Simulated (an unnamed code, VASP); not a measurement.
MgCd2N2 in VASP and in the unnamed code

POSCAR

```
MgCd2N2
1.0
    3.4557989910      0.0000000000      0.0000000000
   -1.7278994955      2.9928097166      0.0000000000
    0.0000000000      0.0000000000      6.7130979166
Mg Cd N
1 2 2
Direct
    0.0000000000      0.0000000000      0.0000000000
    0.3333333333      0.6666666667      0.6651542565
    0.6666666667      0.3333333333      0.3348457435
    0.3333333333      0.6666666667      0.1812331138
    0.6666666667      0.3333333333      0.8187668862
```

The input INCAR.step1:

```
  PREC = Accurate
  ENCUT = 520
  EDIFF = 1E-5
  ISMEAR = -1
  SIGMA = 0.02
  LREAL = F
  LASPH = T
  NELM = 120
  ALGO = Normal
  ISIF = 2
  LWAVE = T
  LCHARG = F
  GGA = PE
  NBANDS = 26
  GGA_COMPAT = F
```

The input INCAR.step2:

```
  PREC = Accurate
  ENCUT = 520
  EDIFF = 1E-6
  ISMEAR = -1
  SIGMA = 0.02
  LREAL = F
  LASPH = T
  NELM = 120
  ALGO = Normal
  ISIF = 2
  LWAVE = F
  LCHARG = F
  GGA = PE
  LHFCALC = T
  HFSCREEN = 0.2079
  PRECFOCK = Normal
  ISTART = 1
  NBANDS = 26
  GGA_COMPAT = F
```

File KPOINTS:

```
regular mesh
0
Gamma
  6 6 2
```

Input for the unnamed code:

```yaml
crystal:
  lattice:
    - [3.455798991, 0.0, 0.0]
    - [-1.7278994955, 2.9928097166, 0.0]
    - [0.0, 0.0, 6.7130979166]
  atoms:
    - { symbol: Mg, position: [0.0, 0.0, 0.0] }
    - { symbol: Cd, position: [0.3333333333, 0.6666666667, 0.6651542565] }
    - { symbol: Cd, position: [0.6666666667, 0.3333333333, 0.3348457435] }
    - { symbol: "N", position: [0.3333333333, 0.6666666667, 0.1812331138] }
    - { symbol: "N", position: [0.6666666667, 0.3333333333, 0.8187668862] }
kpoints:
  mp_grid: { grid: [6, 6, 2] }
hamiltonian:
  xc: hse06
scf:
  occupations: { method: fermi_dirac, width: 0.02 }
  n_extra_bands: 5
output:
  forces: true
  stress: true
  eigenvalues: true
```

Alike in both runs: task single point; functional HSE06; k mesh 6 × 6 × 2; occupations fermi-dirac, width 0.02 eV; no spin polarisation.

```csv
,VASP,unnamed code
version,VASP 6.6.1,unnamed code
potentials or method,"VASP PAW PBE potentials, release 64 (Mg, Cd, N)","plane waves, PAW"
plane-wave cutoff (eV),520,420
valence electrons in the cell,36,60
```

|  | VASP | unnamed code | unnamed code less VASP |
| --- | --- | --- | --- |
| pressure (GPa) | 0.7 | -0.2 | -0.94 |
| traceless stress, the component that is largest in VASP (GPa) | -1.04 | -0.54 | +0.503 |
| rms of the force components (eV/Å) | 0.102 | 0.147 | +0.0444 |

Atom by atom the forces differ by 0.048 eV/Å (rms over components). VASP's potentials hold 36 valence electrons a cell and the unnamed code's 60, so a difference there can come from the potentials and not from the codes. The unnamed code's warnings: filled band counts differ across k points, stress exchange threshold loose, stress scf threshold loose.

The k mesh is coarse, so the values compare programs but aren't converged.

Run times:

- unnamed code: 19 s of wall time on 4 threads of an Arm Neoverse V1, started by `dft run input.yaml --threads 4 --pin off --max-ram 4608MiB --backend cpu --events-out ev --progress --plain --runs-dir out`.

Each run was timed once on a host shared with other jobs, which can slow it. A time includes anything else that the run computed. The unnamed code was a development build.
